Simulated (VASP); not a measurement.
Wanted: the native input for a VASP 6.6.1 run.

```
Task                   : single point
Functional             : PBE
Potentials or basis    : VASP PAW PBE potentials, release 64 (Si, N)
Cutoff                 : 520 eV
k mesh                 : 2 × 2 × 2
Occupations            : gaussian, width 0.05 eV
Spin                   : collinear spin, ferromagnetic start
Starting moments       : [0.0, 0.0, 0.0, 0.0, 0.0, 0.0, 0.0, 0.0, 0.0, 0.0, 0.0, 0.0, 0.0, 0.0, 0.0, 0.0, 1.0] μB
Dipole correction      : no
Further INCAR settings : LREAL = Auto; ALGO = Normal; EDIFF = 1e-06; NBANDS = 52
```

The structure of Si16N (a cell with a defect) lies in POSCAR:

```
Si16N
1.0
    0.0000000000      5.4300000000      5.4300000000
    5.4300000000      0.0000000000      5.4300000000
    5.4300000000      5.4300000000      0.0000000000
Si N
16 1
Direct
   -0.0192629199      0.0304522288      0.0195079665
    0.1283752640      0.1027256019      0.1670261358
   -0.0068358045     -0.0215054016      0.5404189441
    0.1155137065      0.1249912542      0.6454492339
   -0.0030136586      0.4426679111     -0.0379574591
    0.0762611129      0.6613913343      0.1372787284
   -0.0167223092      0.4990465387      0.5018473242
    0.1416043479      0.6073448762      0.6018672492
    0.4929892370      0.0249985479      0.0135177829
    0.6061165014      0.1614476500      0.1391633533
    0.4894653841      0.0102952303      0.5130584448
    0.6200731768      0.1258736725      0.6410636687
    0.4690638784      0.5373482841      0.0199248624
    0.6358106182      0.6543495667      0.1363918981
    0.5108823282      0.4996359628      0.5072590772
    0.6105156315      0.6347780299      0.6464374457
    0.9088145055      0.6497481122      0.0504283439
```

These files were run (other wordings do the same):

INCAR

```
PREC = Accurate
ENCUT = 520
EDIFF = 1E-6
ISMEAR = 0
SIGMA = 0.05
LREAL = Auto
LASPH = T
NELM = 150
ALGO = Normal
ISIF = 2
LWAVE = F
LCHARG = F
ISPIN = 2
MAGMOM = 0 0 0 0 0 0 0 0 0 0 0 0 0 0 0 0 1
LORBIT = 11
GGA = PE
NBANDS = 52
```

KPOINTS

```
Automatic mesh
0
Gamma
  2 2 2
```

Potentials or basis: VASP PAW PBE potentials, release 64 (Si, N).

Run with:

```sh
$ cat potpaw_PBE.64/Si/POTCAR potpaw_PBE.64/N/POTCAR > POTCAR
$ mpirun -np 1 vasp_std > vasp.out
```

It gave:

* Pressure: 3.6 GPa
* Largest force: 0.024 eV/Å
* Net moment: 0.01 μB per cell
* Valence electrons inside the program's atomic spheres: Si 1.70, 1.74, 1.69, 1.66, 1.72, 1.71, 1.64, 1.63 (each value once); N 3.83

Caveat: the k points lie up to 0.50 Å⁻¹ apart.

Wall time 37 min on 1 thread of AMD EPYC 7R43 64-Core Processor (Zen 3), on a shared host, peak memory 0.68 GiB.
